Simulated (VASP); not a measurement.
# CoPt2O2 in VASP: settings compared

Aim: see how the results for CoPt2O2 move with the level of theory and the settings. Levels: r2SCAN, PBEsol. Tasks: single point.

Everything below comes from runs of VASP 6.6.1. Logs are shortened: lines on timing, memory, paths and dates and some standing lists are left out, and cuts for length are marked.

**1. The cell of the first run**

The cell holds a slab with vacuum, 5 atoms: a = 2.810 Å, b = 2.810 Å, c = 20.899 Å, α = 90.00°, β = 90.00°, γ = 120.00°.

**2. Single point, r2SCAN**

The input, POSCAR:

```
CoPt2O2
1.0
    2.8101831225      0.0000000000      0.0000000000
   -1.4050915612      2.4336899733      0.0000000000
    0.0000000000      0.0000000000     20.8988731690
Pt O Co
2 2 1
Direct
    0.6666666667      0.3333333333      0.3588710233
    0.3333333333      0.6666666667      0.6411289767
    0.6666666667      0.3333333333      0.4539101518
    0.3333333333      0.6666666667      0.5460898482
    0.0000000000      0.0000000000      0.5000000000
```

The input, INCAR.step1:

```
PREC = Accurate ; ENCUT = 520
ISMEAR = 0 ; SIGMA = 0.1
LREAL = F ; LASPH = T
NELM = 80 ; LDIPOL = T
IDIPOL = 3 ; DIPOL = 0.5 0.5 0.500
NBANDS = 28 ; GGA = PE
ALGO = Normal ; EDIFF = 1E-4
LWAVE = T ; LCHARG = F
```

The input, INCAR.step2:

```
PREC = Accurate ; ENCUT = 520
EDIFF = 1E-6 ; ISMEAR = 0
SIGMA = 0.1 ; LREAL = F
LASPH = T ; NELM = 80
ALGO = Normal ; ISIF = 2
LWAVE = F ; LCHARG = F
LDIPOL = T ; IDIPOL = 3
DIPOL = 0.5 0.5 0.500 ; METAGGA = R2SCAN
LMIXTAU = T ; NBANDS = 28
ISTART = 1
```

The input, KPOINTS:

```
regular mesh
0
Gamma
  12 12 1
```

Potentials or basis: VASP PAW PBE potentials, release 64 (Pt, O, Co).

Run with:

```bash
$ cat potpaw_PBE.64/Pt/POTCAR potpaw_PBE.64/O/POTCAR potpaw_PBE.64/Co/POTCAR > POTCAR
$ cp INCAR.step1 INCAR
$ mpirun -np 1 vasp_std > vasp.out
$ cp INCAR.step2 INCAR
$ mpirun -np 1 vasp_std > vasp.out
```

OUTCAR:

```text
PREC = Accurate
   ENCUT = 520
   EDIFF = 1E-6
   ISMEAR = 0
   LREAL = F
   LASPH = T
   NELM = 80
   ISIF = 2
   METAGGA = R2SCAN
   ISTART = 1

 ion  position               nearest neighbor table
   1  0.667  0.333  0.359-   3 1.99
   2  0.333  0.667  0.641-   4 1.99
   3  0.667  0.333  0.454-   5 1.89   5 1.89   5 1.89   1 1.99
   4  0.333  0.667  0.546-   5 1.89   5 1.89   5 1.89   2 1.99
   5  0.000  0.000  0.500-   3 1.89   4 1.89   4 1.89   3 1.89   3 1.89   4 1.89

  LATTYP: Found a hexagonal cell.
 ALAT       =     2.8101831225
 C/A-ratio  =     7.4368367676

  Lattice vectors:

 A1 = (   2.8101831225,   0.0000000000,   0.0000000000)
 A2 = (  -1.4050915612,   2.4336899733,   0.0000000000)
 A3 = (   0.0000000000,   0.0000000000,  20.8988731690)

Analysis of symmetry for initial positions (statically):
=====================================================================
 Subroutine PRICEL returns:
 Original cell was already a primitive cell.

 Routine SETGRP: Setting up the symmetry group for a
 hexagonal supercell.

 Subroutine GETGRP returns: Found 12 space group operations
 (whereof 12 operations were pure point group operations)
 out of a pool of 24 trial point group operations.

The static configuration has the point symmetry D_3d.

Analysis of symmetry for dynamics (positions and initial velocities):
=====================================================================
 Subroutine PRICEL returns:
 Original cell was already a primitive cell.

 Routine SETGRP: Setting up the symmetry group for a
 hexagonal supercell.

 Subroutine GETGRP returns: Found 12 space group operations
 (whereof 12 operations were pure point group operations)
 out of a pool of 24 trial point group operations.

The dynamic configuration has the point symmetry D_3d.

 Subroutine INISYM returns: Found 12 space group operations
 (whereof 12 operations are pure point group operations),
 and found     1 'primitive' translations

----------------------------------------------------------------------------------------

                                     Primitive cell

  volume of cell :     142.9298

  direct lattice vectors                    reciprocal lattice vectors
     2.810183122  0.000000000  0.000000000     0.355848696  0.205449340  0.000000000
    -1.405091561  2.433689973  0.000000000     0.000000000  0.410898681  0.000000000
     0.000000000  0.000000000 20.898873169     0.000000000  0.000000000  0.047849470

  length of vectors
     2.810183122  2.810183122 20.898873169     0.410898681  0.410898681  0.047849470

  position of ions in fractional coordinates (direct lattice)
     0.666666667  0.333333333  0.358871023
     0.333333333  0.666666667  0.641128977
     0.666666667  0.333333333  0.453910152
     0.333333333  0.666666667  0.546089848
     0.000000000  0.000000000  0.500000000

  ion indices of the primitive-cell ions
   primitive index   ion index
                 1           1
                 2           2
                 3           3
                 4           4
                 5           5

----------------------------------------------------------------------------------------

 KPOINTS: regular mesh

Automatic generation of k-mesh.
 Grid dimensions read from file:
 generate k-points for:   12   12    1

 Generating k-lattice:

  Cartesian coordinates                     Fractional coordinates (reciprocal lattice)
     0.029654058  0.017120778  0.000000000     0.083333333  0.000000000  0.000000000
     0.000000000  0.034241557  0.000000000     0.000000000  0.083333333  0.000000000
     0.000000000  0.000000000  0.047849470     0.000000000  0.000000000  1.000000000

  Length of vectors
     0.034241557  0.034241557  0.047849470

  Shift w.r.t. Gamma in fractional coordinates (k-lattice)
     0.000000000  0.000000000  0.000000000

 Subroutine IBZKPT returns following result:
 ===========================================

 Found     19 irreducible k-points:

 Following reciprocal coordinates:
            Coordinates               Weight
  0.000000  0.000000  0.000000      1.000000
  0.083333 -0.000000  0.000000      6.000000
  0.166667  0.000000  0.000000      6.000000
  0.250000 -0.000000  0.000000      6.000000
  0.333333  0.000000  0.000000      6.000000
  0.416667  0.000000  0.000000      6.000000
[... 11 lines left out ...]
  0.333333  0.250000  0.000000     12.000000
  0.333333  0.333333  0.000000      2.000000
   k-points           NKPTS =     19   k-points in BZ     NKDIM =     19   number of bands    NBANDS=     28
   number of dos      NEDOS =    301   number of ions     NIONS =      5
   total plane-waves  NPLWV =  92160
   dimension x,y,z NGX =    24 NGY =   24 NGZ =  160
   dimension x,y,z NGXF=    48 NGYF=   48 NGZF=  320
   ions per type =               2   2   1
   NGX,Y,Z   is equivalent  to a cutoff of  14.20, 14.20, 12.73 a.u.
   NGXF,Y,Z  is equivalent  to a cutoff of  28.40, 28.40, 25.46 a.u.
 SYSTEM =  unknown system
   PREC   = accura    normal or accurate (medium, high low for compatibility)
   ISTART =      1    job   : 0-new  1-cont  2-samecut
   ICHARG =      0    charge: 1-file 2-atom 10-const
   ISPIN  =      1    spin polarized calculation?
   LNONCOLLINEAR =      F non collinear calculations
   LSORBIT =      F    spin-orbit coupling
   LASPH  =      T    aspherical Exc in radial PAW
   ENCUT  =  520.0 eV  38.22 Ry    6.18 a.u.   5.23  5.23 38.86*2*pi/ulx,y,z
   NELM   =     80;   NELMIN=  2; NELMDL=  0     # of ELM steps
   EDIFF  = 0.1E-05   stopping-criterion for ELM
   LREAL  =      F    real-space projection
   EDIFFG = 0.1E-04   stopping-criterion for IOM
   NSW    =      0    number of steps for IOM
   IBRION =     -1    ionic relax: 0-MD 1-quasi-New 2-CG
   NFREE  =      0    steps in history (QN), initial steepest desc. (CG)
   ISIF   =      2    stress and relaxation
   ISYM   =      2    0-nonsym 1-usesym 2-fastsym
   POTIM  = 0.5000    time-step for ionic-motion
   TEBEG  =    0.0;   TEEND  =   0.0 temperature during run
   PSTRESS=    0.0 pullay stress
   NELECT =      41.0000    total number of electrons
   NUPDOWN=      -1.0000    fix difference up-down
   EMIN   =  10.00;   EMAX   =-10.00  energy-range for DOS
   EFERMI =   0.00;   METHOD = LEGACY
   ISMEAR =     0;   SIGMA  =   0.10  broadening in eV -4-tet -1-fermi 0-gaus
   EFERMI_NEDOS =   21; number of points for ismear=-14 and -15
   IALGO  =     38    algorithm
   IMIX   =      4    mixing-type and parameters
     AMIX     =   0.40;   BMIX     =  1.00
     AMIX_MAG =   1.60;   BMIX_MAG =  1.00
  volume/ion in A,a.u.               =      28.59       192.91
  Fermi-wavevector in a.u.,A,eV,Ry     =   1.079680  2.040300 15.860443  1.165710
  Thomas-Fermi vector in A             =   2.215652
   LORBIT       =      0    0 simple, 1 ext, 2 COOP (PROOUT), +10 PAW based schemes
   METAGGA = R2SCAN    functional components
   LHFCALC =     F    Hartree Fock is set to
   AEXX    =    0.0000 exact exchange contribution
   IVDW    =     0    specifies the selected vdW correction
   LEPSILON=     F    determine dielectric tensor
   LRPA    =     F    only Hartree local field effects (RPA)
 non-spin polarized calculation
 Gauss-broadening in eV      SIGMA  =   0.10
  energy-cutoff  :      520.00
  volume of cell :      142.93
 maximum number of plane-waves:      3876
 NGX is ok and might be reduce to    24
   NGX = 11   NGY = 11   NGZ = 77

 dipolmoment           0.000000      0.000000      0.000000 electrons x Angstroem

 number of electron      41.0000004 magnetization

 dipolmoment           0.000000      0.000000     -0.000000 electrons x Angstroem

 Free energy of the ion-electron system (eV)
  ---------------------------------------------------
  ext. energy  EPLUGINS =         0.00000000
  ---------------------------------------------------
  free energy    TOTEN  =      -129.50027354 eV

  energy without entropy =     -129.45332224  energy(sigma->0) =     -129.47679789

 E-fermi :   0.4828     XC(G=0):  -6.2663

 val. band max:        0.4799068342   @ k =   0.4167   0.0000   0.0000
 cond. band min:       0.4861076860   @ k =   0.2500   0.1667   0.0000
 fundamental gap:      0.0062008518
 Fermi energy:         0.4828327737

 k-point     1 :       0.0000    0.0000    0.0000
  band No.  band energies     occupation
      1     -22.4380      2.00000
      2     -20.7919      2.00000
      3      -8.9902      2.00000
      4      -6.8946      2.00000
      5      -6.6388      2.00000
      6      -6.3963      2.00000
[... 20 lines left out ...]
     27       5.4048      0.00000
     28       5.7531      0.00000

 k-point     2 :       0.0833   -0.0000    0.0000
  band No.  band energies     occupation
      1     -22.3570      2.00000
      2     -20.7814      2.00000
      3      -8.8866      2.00000
      4      -7.0359      2.00000
      5      -6.4108      2.00000
      6      -6.3532      2.00000
[... 20 lines left out ...]
     27       5.5630      0.00000
     28       5.9801      0.00000

 k-point     3 :       0.1667    0.0000    0.0000
  band No.  band energies     occupation
      1     -22.1279      2.00000
      2     -20.7548      2.00000
      3      -8.6073      2.00000
      4      -7.4422      2.00000
      5      -6.2373      2.00000
      6      -5.8724      2.00000
[... 20 lines left out ...]
     27       6.0193      0.00000
     28       6.6331      0.00000

 k-point     4 :       0.2500   -0.0000    0.0000
  band No.  band energies     occupation
      1     -21.7924      2.00000
      2     -20.7253      2.00000
      3      -8.2493      2.00000
      4      -7.7881      2.00000
      5      -6.2029      2.00000
      6      -6.0900      2.00000
[... 423 lines left out ...]
     27       9.0770      0.00000
     28       9.8267      0.00000

 k-point    18 :       0.3333    0.2500    0.0000
  band No.  band energies     occupation
      1     -20.8347      2.00000
      2     -20.7318      2.00000
      3      -7.9748      2.00000
      4      -7.6903      2.00000
      5      -6.8884      2.00000
      6      -6.4884      2.00000
[... 20 lines left out ...]
     27       7.5669      0.00000
     28      10.6875      0.00000

 k-point    19 :       0.3333    0.3333    0.0000
  band No.  band energies     occupation
      1     -20.7545      2.00000
      2     -20.7545      2.00000
      3      -7.6904      2.00000
      4      -7.6904      2.00000
      5      -7.1773      2.00000
      6      -6.4354      2.00000
[... 20 lines left out ...]
     27       8.4915      0.00000
     28       8.5253      0.00000

------------------------ aborting loop because EDIFF is reached ----------------------------------------

 vacuum level on the upper side and lower side of the slab       (xc-potential included)        -0.102        -0.102

  FORCE on cell =-STRESS in cart. coord.  units (eV):
  Direction    XX          YY          ZZ          XY          YZ          ZX
  --------------------------------------------------------------------------------------
  -------------------------------------------------------------------------------------
  Total       -2.4572505     -2.4572505      4.8859667     -0.0000000      0.0000000      0.0000000
  in kB      -27.5446507    -27.5446507     54.7694452     -0.0000000      0.0000000      0.0000000
  external PRESSURE =      -0.1066187 kB  Pullay stress =       0.0000000 kB

 VOLUME and BASIS-vectors are now :
 -----------------------------------------------------------------------------
  energy-cutoff  :      520.00
  volume of cell :      142.93
      direct lattice vectors                 reciprocal lattice vectors
     2.810183122  0.000000000  0.000000000     0.355848696  0.205449340  0.000000000
    -1.405091561  2.433689973  0.000000000     0.000000000  0.410898681  0.000000000
     0.000000000  0.000000000 20.898873169     0.000000000  0.000000000  0.047849470

 POSITION                                       TOTAL-FORCE (eV/Angst)
 -----------------------------------------------------------------------------------
      1.40509      0.81123      7.50000        -0.000000      0.000000     -0.913830
     -0.00000      1.62246     13.39887         0.000000     -0.000000      0.913830
      1.40509      0.81123      9.48621         0.000000      0.000000      0.230237
     -0.00000      1.62246     11.41266        -0.000000     -0.000000     -0.230237
      0.00000      0.00000     10.44944         0.000000      0.000000      0.000000
 -----------------------------------------------------------------------------------
    total drift:                                0.000000     -0.000000      0.000000

  FREE ENERGIE OF THE ION-ELECTRON SYSTEM (eV)
  ---------------------------------------------------
  free  energy   TOTEN  =      -129.5002735416 eV

  energy  without entropy=     -129.4533222421  energy(sigma->0) =     -129.47679789

 vacuum level on the upper side and lower side of the slab         5.668         5.668
```

Run time: 14 min. Hardware: 1 thread of Intel Xeon 8259CL, shared host; peak memory 0.37 GiB.

What came out:

| Item | Value |
| --- | --- |
| Free energy | -129.5003 eV |
| Largest force | 0.914 eV/Å |
| Band gap on the k mesh | zero (an odd number of electrons rules out a gap without spin polarisation) |

Forces on the atoms (eV/Å):
```
Pt   0.000  0.000 -0.914
Pt   0.000  0.000  0.914
O    0.000  0.000  0.230
O    0.000  0.000 -0.230
Co   0.000  0.000  0.000
```

Caveat: the PAW data sets were made with another functional, which shifts forces and pressure a little; spin-orbit coupling is left out, which moves the levels of the heavy elements; an odd number of electrons without spin polarisation forces a metal; a magnetic or distorted state may lie lower; the run has no spin polarisation. With open d or f shells a metallic result of r2SCAN can be an artefact of self-interaction; +U or a hybrid may open a gap.

**3. Single point, PBEsol**

The input, INCAR:

```
ALGO = Normal
DIPOL = 0.5 0.5 0.500
EDIFF = 1E-6
ENCUT = 520
GGA = PS
IDIPOL = 3
ISIF = 2
ISMEAR = 0
LASPH = T
LCHARG = T
LDIPOL = T
LELF = T
LREAL = F
LVACPOTAV = T
LVHAR = T
LWAVE = F
NBANDS = 28
NELM = 60
PREC = Accurate
SIGMA = 0.1
```

The input, KPOINTS:

```
k-points
0
Gamma
  12 12 3
```

POSCAR is that of step 2.

Potentials or basis: VASP PAW PBE potentials, release 64 (Pt, O, Co).

Run with:

```bash
$ cat potpaw_PBE.64/Pt/POTCAR potpaw_PBE.64/O/POTCAR potpaw_PBE.64/Co/POTCAR > POTCAR
$ mpirun -np 1 vasp_std > vasp.out
```

Run time: 11 min. Hardware: 1 thread of Intel Xeon 8259CL, shared host; peak memory 0.42 GiB.

The run converged. Its results:

```
Free energy            : -32.8939 eV
Largest force          : 0.794 eV/Å
Band gap on the k mesh : zero (an odd number of electrons rules out a gap without spin polarisation)
```

Forces in eV/Å, atoms in the order of the input:
```
Pt   0.000  0.000 -0.794
Pt   0.000  0.000  0.794
O    0.000  0.000  0.253
O    0.000  0.000 -0.253
Co   0.000  0.000  0.000
```

Levels at points of the mesh, in eV from the Fermi level:
```
           k point  band 16  band 17  band 18  band 19  band 20  band 21  band 22  band 23  band 24  band 25
(0.00, 0.00, 0.00)    -1.80    -1.80    -1.14    -1.14    -0.85    -0.64    -0.64    -0.21     1.78     1.78
(0.50, 0.00, 0.00)    -1.12    -0.97    -0.20     0.14     0.34     0.34     1.61     1.64     2.32     2.33
```

Caveat: the PAW data sets were made with another functional, which shifts forces and pressure a little; spin-orbit coupling is left out, which moves the levels of the heavy elements; an odd number of electrons without spin polarisation forces a metal; a magnetic or distorted state may lie lower; the run has no spin polarisation.
